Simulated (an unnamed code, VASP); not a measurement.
CdTe in VASP and in the unnamed code

```xyz
2
Lattice="0.0193 3.3236 3.2918 3.3236 0.0193 3.2918 3.3429 3.3429 0.0000" Properties=species:S:1:pos:R:3 pbc="T T T"
Cd    0.0000    0.0000    0.0070
Te    1.6715    1.6715    1.6389
```

Change from the starting cell: strained cell.

Alike in both runs: functional PBE; k mesh 8 × 8 × 8; occupations gaussian, width 0.02 eV; no spin polarisation.

The unnamed code relaxed the structure, and its values are those at the end. VASP's run is a single point on that final structure, the one shown.

|  | VASP | unnamed code |
| --- | --- | --- |
| version | VASP 6.6.1 | unnamed code |
| potentials or method | VASP PAW PBE potentials, release 64 (Cd, Te), cutoff 500 eV | scalar-relativistic, plane waves, PAW |
| valence electrons in the cell | 18 | 36 |

VASP gave:

```
gap on the k mesh at the Fermi level (eV) : 0.55
least direct gap on the mesh (eV)         : 0.55
pressure (GPa)                            : 0.0
```

Q: Estimate the unnamed code's values.

A: gap on the k mesh at the Fermi level (eV): 0.56; least direct gap on the mesh (eV): 0.56; pressure (GPa): -0.1.

VASP's potentials hold 18 valence electrons a cell and the unnamed code's 36, so a difference there can come from the potentials and not from the codes. The unnamed code's warnings: stress scf threshold loose.

Spin-orbit coupling is off throughout.

Run times:

- unnamed code: 11 s of wall time on 4 threads of an Intel Xeon Platinum 8259CL (Skylake/Cascade Lake), started by `dft run input.yaml --threads 4 --pin off --max-ram 10240MiB --backend cpu --events-out ev --progress --plain --runs-dir out`.

Each run was timed once on a host shared with other jobs, which can slow it. The unnamed code's time covers its whole relaxation, of 2 steps. The unnamed code was a development build.
